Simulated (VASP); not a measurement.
# Al2Zn: single point with LDA

Crystal: Al2Zn.

```xyz
3
Lattice="2.8625 0.0000 0.0000 -1.4312 2.4790 0.0000 0.0000 0.0000 5.8804" Properties=species:S:1:pos:R:3 pbc="T T T"
Al    0.0000    1.6526    1.9301
Al    1.4312    0.8263    3.9503
Zn    0.0000    0.0000    0.0000
```

```json
{"Program": "VASP 6.6.1", "Task": "single point", "Functional": "LDA", "Potentials or basis": "VASP PAW LDA potentials, release 64 (Al, Zn)", "Cutoff": "520 eV", "k mesh": "18 × 18 × 8", "Occupations": "gaussian, width 0.15 eV", "Spin": "no spin polarisation", "Dipole correction": "no", "Further INCAR settings": "ALGO = Fast; EDIFF = 1e-07; NBANDS = 16"}
```

```
Pressure               : 12.3 GPa
Largest force          : 0.169 eV/Å
Band gap on the k mesh : zero (bands 9 and 10 overlap by 6.49 eV)
```

Forces on the atoms (eV/Å):
```
Al   0.000  0.000 -0.169
Al   0.000  0.000  0.169
Zn   0.000  0.000  0.000
```

Stress tensor (GPa, compression positive):
```
 9.26  0.00  0.00
 0.00  9.26  0.00
 0.00  0.00 18.41
```

Levels at points of the mesh, in eV from the Fermi level:
```tsv
k point	band 6	band 7	band 8	band 9	band 10	band 11	band 12	band 13
(0.00, 0.00, 0.00)	-8.05	-7.83	-7.27	4.22	5.55	9.82	9.82	10.08
(0.50, 0.00, 0.00)	-6.03	-5.47	-2.70	-1.95	-1.38	-0.28	4.63	6.31
(0.00, 0.00, 0.50)	-8.05	-8.05	-3.32	-1.18	10.17	10.17	10.74	10.74
(0.50, 0.00, 0.50)	-5.33	-4.85	-4.72	-4.08	2.16	3.46	3.75	4.79
```

Wall time 92 s on 1 thread of AMD EPYC 9R45 96-Core Processor (Zen 5), with other jobs on the host, peak memory 0.25 GiB.

Caveat: the stress differs along the axes, from 9 to 18 GPa.
